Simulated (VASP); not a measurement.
# Mg15HO16 (a cell with a defect) in VASP: notebook, part 2 of 4

VASP 6.6.1. Earlier steps stand in the parts before.

### Step 3. Single point, r2SCAN

POSCAR

```
Mg15HO16
1.0
   -4.2543812303      4.2543812303      4.2543812303
    4.2543812303     -4.2543812303      4.2543812303
    4.2543812303      4.2543812303     -4.2543812303
Mg O H
15 16 1
Direct
    0.0010597617     -0.0045209864     -0.0057457816
    0.0045001266      0.2547854146      0.7613036599
    0.0011274037      0.5071927300      0.5058667057
    0.0045244995      0.7435860326      0.2501262643
    0.2491582621     -0.0005337319      0.7501389745
    0.2568905185      0.2514305746      0.5058961143
    0.2522822697      0.7450160182      0.0075807358
    0.4947271889     -0.0124847884      0.4926055173
    0.4932952908      0.2548134938      0.2501337831
    0.4947945995      0.5025985729      0.0076056597
    0.4932563796      0.7435473348      0.7388259238
    0.7496214970     -0.0001548718      0.2500826131
    0.7453070253      0.2513672752     -0.0057126731
    0.7491819066      0.4994663443      0.7501117034
    0.7372363092      0.7450519983      0.4925863945
    0.0003670122      0.0029096275      0.4978607901
    0.0094410696      0.2597342042      0.2501667891
   -0.0126176858      0.4980095362     -0.0102434876
   -0.0007600824      0.7495014658      0.7501195590
    0.2489114743     -0.0006579144      0.2501044048
    0.2477742539      0.2376792917     -0.0101983279
    0.2488652321      0.4992010993      0.7499518495
    0.2477674230      0.7584600959      0.5105270251
    0.5048074374      0.0029263954      0.0023505626
    0.4992085684      0.2494904513      0.7501414865
    0.5081354567      0.4980589833      0.5104911330
    0.5115395698      0.7618400203      0.2501227149
    0.7490459867     -0.0006889385      0.7502091662
    0.7525855278      0.2506350930      0.4978543446
    0.7490850942      0.4992676012      0.2501301974
    0.7525959583      0.7550976196      0.0022979392
    0.1255080257      0.3755815861      0.2498771979
```

INCAR.step1

```
  PREC = Accurate
  ENCUT = 580
  ISMEAR = -1
  SIGMA = 0.01
  LREAL = Auto
  LASPH = True
  NELM = 120
  NELECT = 126.0
  NBANDS = 86
  GGA = PE
  ALGO = Normal
  EDIFF = 1E-5
  LWAVE = True
  LCHARG = False
  GGA_COMPAT = False
```

INCAR.step2

```
  PREC = Accurate
  ENCUT = 580
  EDIFF = 1E-6
  ISMEAR = -1
  SIGMA = 0.01
  LREAL = Auto
  LASPH = True
  NELM = 120
  ALGO = Normal
  ISIF = 2
  LWAVE = False
  LCHARG = False
  METAGGA = R2SCAN
  LMIXTAU = True
  NELECT = 126.0
  NBANDS = 86
  ISTART = 1
  GGA_COMPAT = False
```

KPOINTS

```
Automatic mesh
0
Gamma
  1 1 1
  0.25 0.25 0.25
```

Potentials or basis: VASP PAW PBE potentials, release 64 (Mg, O, H).

Run with:

```bash
$ cat potpaw_PBE.64/Mg/POTCAR potpaw_PBE.64/O/POTCAR potpaw_PBE.64/H/POTCAR > POTCAR
$ cp INCAR.step1 INCAR
$ mpirun -np 1 vasp_std > vasp.out
$ cp INCAR.step2 INCAR
$ mpirun -np 1 vasp_std > vasp.out
```

OUTCAR:

```text
PREC = Accurate
   ENCUT = 580
   EDIFF = 1E-6
   ISMEAR = -1
   LREAL = Auto
   LASPH = True
   NELM = 120
   ISIF = 2
   METAGGA = R2SCAN
   NELECT = 126.0
   ISTART = 1

 ion  position               nearest neighbor table
   1  0.001  0.995  0.994-  19 2.08  21 2.10  31 2.12  20 2.13  28 2.13  17 2.18   5 2.96   9 2.96
                             2 2.96  14 2.98  15 3.02   7 3.02  12 3.05   4 3.06  11 3.06  13 3.08
   2  0.005  0.255  0.761-  18 2.08  21 2.08  28 2.13  22 2.13  16 2.18  29 2.18   7 2.95  10 2.95
                            13 2.96   1 2.96   5 3.01  14 3.01   6 3.06   3 3.06  15 3.07   8 3.07
   3  0.001  0.507  0.506-  19 2.08  23 2.10  29 2.12  22 2.13  30 2.13  17 2.18   5 2.96  11 2.96
                             4 2.96  14 2.99   7 3.02  15 3.02  12 3.05   9 3.06   2 3.06   6 3.08
   4  0.005  0.744  0.250-  23 2.08  18 2.08  30 2.13  20 2.13  16 2.18  31 2.18   8 2.95   7 2.95
                             3 2.96  13 2.96   5 3.01  14 3.01   1 3.06   6 3.06  10 3.07  15 3.07
   5  0.249  0.999  0.750-  23 2.04  21 2.04  19 2.13  25 2.13  24 2.15  16 2.15   1 2.96   3 2.96
                            13 2.99   6 2.99   2 3.01   9 3.01   4 3.01  11 3.01   8 3.03  10 3.03
   6  0.257  0.251  0.506-  25 2.08  26 2.10  16 2.12  22 2.13  20 2.13  17 2.18  14 2.96  11 2.96
                             9 2.96   5 2.99  10 3.02   8 3.02  12 3.05   2 3.06   4 3.06   3 3.08
   7  0.252  0.745  0.008-  27 2.07  18 2.11  22 2.13  20 2.13  19 2.19  24 2.19  10 2.92   8 2.92
                             2 2.95   4 2.95  12 2.99   1 3.02   3 3.02  14 3.03  11 3.07   9 3.07
   8  0.495  0.988  0.493-  27 2.07  23 2.11  28 2.13  20 2.13  25 2.19  29 2.19  15 2.92   7 2.92
                            11 2.95   4 2.95  12 2.99  13 3.02   6 3.02   5 3.03   9 3.07   2 3.07
   9  0.493  0.255  0.250-  21 2.08  26 2.08  20 2.13  30 2.13  24 2.18  29 2.18  15 2.95  10 2.95
[... 14 lines left out ...]
  17  0.009  0.260  0.250-  32 0.99   3 2.18   6 2.18  13 2.18   1 2.18  12 2.21
  18  0.987  0.498  0.990-  14 2.04   2 2.08   4 2.08  13 2.10   7 2.11
  19  0.999  0.750  0.750-   1 2.08   3 2.08   5 2.13  14 2.13   7 2.19  15 2.19
  20  0.249  0.999  0.250-   1 2.13   6 2.13   9 2.13   4 2.13   8 2.13   7 2.13
  21  0.248  0.238  0.990-   5 2.04   9 2.08   2 2.08   1 2.10  10 2.11
  22  0.249  0.499  0.750-   3 2.13   6 2.13  11 2.13   7 2.13   2 2.13  10 2.13
  23  0.248  0.758  0.511-   5 2.04  11 2.08   4 2.08   3 2.10   8 2.11
  24  0.505  0.003  0.002-  12 2.11  13 2.12   5 2.15   9 2.18  11 2.18   7 2.19
  25  0.499  0.249  0.750-  13 2.08   6 2.08  14 2.13   5 2.13  10 2.19   8 2.19
  26  0.508  0.498  0.510-  14 2.04  11 2.08   9 2.08   6 2.10  15 2.11
  27  0.512  0.762  0.250-  12 2.03  15 2.07   7 2.07   8 2.07  10 2.07
  28  0.749  0.999  0.750-  13 2.13   1 2.13   2 2.13  15 2.13   8 2.13  11 2.13
  29  0.753  0.251  0.498-  12 2.11   3 2.12  14 2.15   9 2.18   2 2.18   8 2.19
  30  0.749  0.499  0.250-   3 2.13   4 2.13  13 2.13  15 2.13  10 2.13   9 2.13
  31  0.753  0.755  0.002-  12 2.11   1 2.12  14 2.15  11 2.18   4 2.18  10 2.19
  32  0.126  0.376  0.250-  17 0.99

  LATTYP: Found a body centered cubic cell.
 ALAT       =     8.5087624606

  Lattice vectors:

 A1 = (  -4.2543812303,   4.2543812303,   4.2543812303)
 A2 = (   4.2543812303,  -4.2543812303,   4.2543812303)
 A3 = (   4.2543812303,   4.2543812303,  -4.2543812303)

Analysis of symmetry for initial positions (statically):
=====================================================================
 Subroutine PRICEL returns:
 Original cell was already a primitive cell.

 Routine SETGRP: Setting up the symmetry group for a
 body centered cubic supercell.

 Subroutine GETGRP returns: Found  1 space group operations
 (whereof  1 operations were pure point group operations)
 out of a pool of 48 trial point group operations.

The static configuration has the point symmetry C_1 .

Analysis of symmetry for dynamics (positions and initial velocities):
=====================================================================
 Subroutine PRICEL returns:
 Original cell was already a primitive cell.

 Routine SETGRP: Setting up the symmetry group for a
[... 135 lines left out ...]
   ICHARG =      0    charge: 1-file 2-atom 10-const
   ISPIN  =      1    spin polarized calculation?
   LNONCOLLINEAR =      F non collinear calculations
   LSORBIT =      F    spin-orbit coupling
   LASPH  =      T    aspherical Exc in radial PAW
   ENCUT  =  580.0 eV  42.63 Ry    6.53 a.u.  14.47 14.47 14.47*2*pi/ulx,y,z
   NELM   =    120;   NELMIN=  2; NELMDL=  0     # of ELM steps
   EDIFF  = 0.1E-05   stopping-criterion for ELM
   LREAL  =      T    real-space projection
   EDIFFG = 0.1E-04   stopping-criterion for IOM
   NSW    =      0    number of steps for IOM
   IBRION =     -1    ionic relax: 0-MD 1-quasi-New 2-CG
   NFREE  =      0    steps in history (QN), initial steepest desc. (CG)
   ISIF   =      2    stress and relaxation
   ISYM   =      2    0-nonsym 1-usesym 2-fastsym
   POTIM  = 0.5000    time-step for ionic-motion
   TEBEG  =    0.0;   TEEND  =   0.0 temperature during run
   PSTRESS=    0.0 pullay stress
   NELECT =     126.0000    total number of electrons
   NUPDOWN=      -1.0000    fix difference up-down
   EMIN   =  10.00;   EMAX   =-10.00  energy-range for DOS
   EFERMI =   0.00;   METHOD = LEGACY
   ISMEAR =    -1;   SIGMA  =   0.01  broadening in eV -4-tet -1-fermi 0-gaus
   EFERMI_NEDOS =   21; number of points for ismear=-14 and -15
   IALGO  =     38    algorithm
   IMIX   =      4    mixing-type and parameters
     AMIX     =   0.40;   BMIX     =  1.00
     AMIX_MAG =   1.60;   BMIX_MAG =  1.00
  volume/ion in A,a.u.               =       9.63        64.96
  Fermi-wavevector in a.u.,A,eV,Ry     =   1.215277  2.296541 20.094420  1.476898
  Thomas-Fermi vector in A             =   2.350669
   LORBIT       =      0    0 simple, 1 ext, 2 COOP (PROOUT), +10 PAW based schemes
   METAGGA = R2SCAN    functional components
   LHFCALC =     F    Hartree Fock is set to
   AEXX    =    0.0000 exact exchange contribution
   IVDW    =     0    specifies the selected vdW correction
   LEPSILON=     F    determine dielectric tensor
   LRPA    =     F    only Hartree local field effects (RPA)
 non-spin polarized calculation
  energy-cutoff  :      580.00
  volume of cell :      308.01
 maximum number of plane-waves:      9820
 NGX is ok and might be reduce to    60

 number of electron     126.0000018 magnetization

 Free energy of the ion-electron system (eV)
  ---------------------------------------------------
  ext. energy  EPLUGINS =         0.00000000
  ---------------------------------------------------
  free energy    TOTEN  =      -253.02904608 eV

  energy without entropy =     -253.00606297  energy(sigma->0) =     -253.01755452

 E-fermi :   2.0041     XC(G=0): -11.2294

 val. band max:        1.9936681793   @ k =   0.2500   0.2500   0.2500
 cond. band min:       2.0144414560   @ k =   0.2500   0.2500   0.2500
 fundamental gap:      0.0207732766
 Fermi energy:         2.0040550241

 k-point     1 :       0.2500    0.2500    0.2500
  band No.  band energies     occupation
      1     -17.6860      2.00000
      2     -15.3751      2.00000
      3     -15.3748      2.00000
      4     -15.2623      2.00000
      5     -15.0464      2.00000
      6     -14.7011      2.00000
[... 67 lines left out ...]
     74      12.8523      0.00000
     75      12.9387      0.00000
 [bands above 75 left out]

------------------------ aborting loop because EDIFF is reached ----------------------------------------

  FORCE on cell =-STRESS in cart. coord.  units (eV):
  Direction    XX          YY          ZZ          XY          YZ          ZX
  --------------------------------------------------------------------------------------
  -------------------------------------------------------------------------------------
  Total      -17.1635545    -17.1745456    -19.9376353     -0.0047408     -0.0002514      0.0035653
  in kB      -89.2788550    -89.3360271   -103.7086610     -0.0246599     -0.0013077      0.0185452
  external PRESSURE =     -94.1078477 kB  Pullay stress =       0.0000000 kB

 VOLUME and BASIS-vectors are now :
 -----------------------------------------------------------------------------
  energy-cutoff  :      580.00
  volume of cell :      308.01
      direct lattice vectors                 reciprocal lattice vectors
    -4.254381230  4.254381230  4.254381230     0.000000000  0.117525904  0.117525904
     4.254381230 -4.254381230  4.254381230     0.117525904  0.000000000  0.117525904
     4.254381230  4.254381230 -4.254381230     0.117525904  0.117525904  0.000000000

 POSITION                                       TOTAL-FORCE (eV/Angst)
 -----------------------------------------------------------------------------------
      8.46058     -0.00070      0.00972        -0.022328      0.000651     -0.000696
      4.30369      2.17407     -2.13578        -0.007284     -0.007051     -0.001534
      4.30514     -0.00085      0.01044         0.023395      0.000029     -0.004587
      4.20838     -2.08012      2.11861         0.007740     -0.008009      0.001155
      6.38347     -0.00072      2.12075         0.002376     -0.001247     -0.005499
      2.12905      2.17550      0.01032        -0.002500      0.025649     -0.004491
[... 24 lines left out ...]
      0.02042     -0.00087      6.40453        -0.010193     -0.000112      0.008104
      2.12698     -0.00084      1.06875         0.003048      0.000051     -0.244621
 -----------------------------------------------------------------------------------
    total drift:                                0.010018     -0.003762     -0.032575

  FREE ENERGIE OF THE ION-ELECTRON SYSTEM (eV)
  ---------------------------------------------------
  free  energy   TOTEN  =      -253.0290460819 eV

  energy  without entropy=     -253.0060629652  energy(sigma->0) =     -253.01755452
```

Run time: 8.5 min. Hardware: 1 thread of Intel Xeon 8481C, shared host; peak memory 0.55 GiB.

Results:

* Free energy: -253.0290 eV
* Largest force: 0.245 eV/Å

Forces in eV/Å, atoms in the order of the input:
```
Mg  -0.022  0.001 -0.001
Mg  -0.007 -0.007 -0.002
Mg   0.023  0.000 -0.005
Mg   0.008 -0.008  0.001
Mg   0.002 -0.001 -0.005
Mg  -0.003  0.026 -0.004
Mg   0.004  0.017  0.008
Mg  -0.017 -0.001  0.010
Mg  -0.010  0.008  0.000
Mg   0.018  0.002  0.007
Mg   0.009  0.008  0.001
Mg   0.004 -0.002 -0.055
Mg   0.002 -0.022 -0.004
Mg   0.001  0.000 -0.009
Mg   0.000 -0.016  0.009
O    0.000  0.013  0.009
O   -0.006 -0.002  0.145
O    0.000 -0.103 -0.009
O   -0.002 -0.001  0.002
O   -0.003  0.003  0.003
O   -0.100 -0.004 -0.010
O    0.001  0.006  0.007
O    0.101 -0.001 -0.010
O   -0.003 -0.008  0.010
O   -0.001 -0.003  0.006
O   -0.001  0.102 -0.011
O   -0.002 -0.001  0.128
O   -0.001 -0.001  0.004
O    0.012  0.000  0.011
O    0.000 -0.002  0.003
O   -0.010  0.000  0.008
H    0.003  0.000 -0.245
```

Caveat: the k points lie up to 1.04 Å⁻¹ apart, too coarse for converged energies, forces and pressures; the cell carries a net charge on a neutralising background, which shifts energy and pressure; the cell is charged against a uniform background, so pressure and absolute levels hang on convention; the PAW data sets were made with another functional, which shifts forces and pressure a little.

[end of part 2 of 4]
